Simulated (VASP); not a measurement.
Here is a VASP 6.6.1 calculation.

INCAR

```
SYSTEM = Hf4BS8
PREC = Accurate
ENCUT = 420
EDIFF = 1E-6
ISMEAR = -1
SIGMA = 0.02
LREAL = .False.
LASPH = .True.
NELM = 200
ALGO = Normal
ISIF = 2
LWAVE = .False.
LCHARG = .True.
ISPIN = 2
MAGMOM = 0 0 0 0 0 0 0 0 0 0 0 0 1
LORBIT = 11
LMAXMIX = 4
GGA = CA
LELF = .True.
LVHAR = .True.
NBANDS = 62
GGA_COMPAT = .False.
NELMDL = -8
```

The input KPOINTS:

```
regular mesh
0
Gamma
  2 2 1
  0 0 0
```

Contents of POSCAR:

```
Hf4BS8
1.0
    7.3000000000      0.0000000000      0.0000000000
   -3.6500000000      6.3219850000      0.0000000000
    0.0000000000      0.0000000000     15.9000000000
Hf S B
4 8 1
Direct
   -0.0277251886     -0.0162448978      0.1636981132
   -0.1036410824      0.4431835887      0.1352515723
    0.5082818741     -0.0427239229      0.1245471698
    0.4928716791      0.5061543170      0.1572452830
    0.3072830950      0.0987031763      0.2410817610
    0.1315447345      0.3145689210      0.0613522013
    0.3109523601      0.6829184188      0.2683962264
    0.1158926552      0.8433743516      0.0670943396
    0.7871403746      0.1273492424      0.2515031447
    0.6447152455      0.3325537786      0.0392075472
    0.7646257530      0.6844843827      0.2806792453
    0.6773648961      0.8324284224      0.0368113208
    0.6049215371      0.8089389646      0.2596477987
```

Potentials or basis: VASP PAW LDA potentials, release 64 (Hf_pv, S, B).

The run is started by

```bash
$ cat potpaw_LDA.64/Hf_pv/POTCAR potpaw_LDA.64/S/POTCAR potpaw_LDA.64/B/POTCAR > POTCAR
$ mpirun -np 1 vasp_std > vasp.out
```

Estimate the largest force.

3.733 eV/Å.

Predict the net moment.

0.00 μB per cell.

Forces on the atoms (eV/Å):
```
Hf   0.806  0.985 -0.014
Hf   3.238  1.542  1.038
Hf  -2.657  0.259  1.995
Hf  -1.128 -0.569 -0.171
S   -0.571  1.471 -1.040
S   -0.450  0.559  1.791
S    1.755  0.038 -1.658
S    1.866 -1.933 -0.222
S   -1.121  0.138 -0.769
S   -1.429 -1.229 -0.217
S    0.095 -0.447 -1.000
S    0.212 -1.216  1.195
B   -0.615  0.402 -0.925
```

Caveat: the k points lie up to 0.50 Å⁻¹ apart; the atoms stand as in a frame of molecular dynamics; there is no dipole correction, which matters where the two faces differ.

Timing: the LDA single point behind this (13 atoms in its input) took 16 min (wall time) on one MPI rank of AMD EPYC 7R43 (Zen 3). The host was shared, so the time is rough.
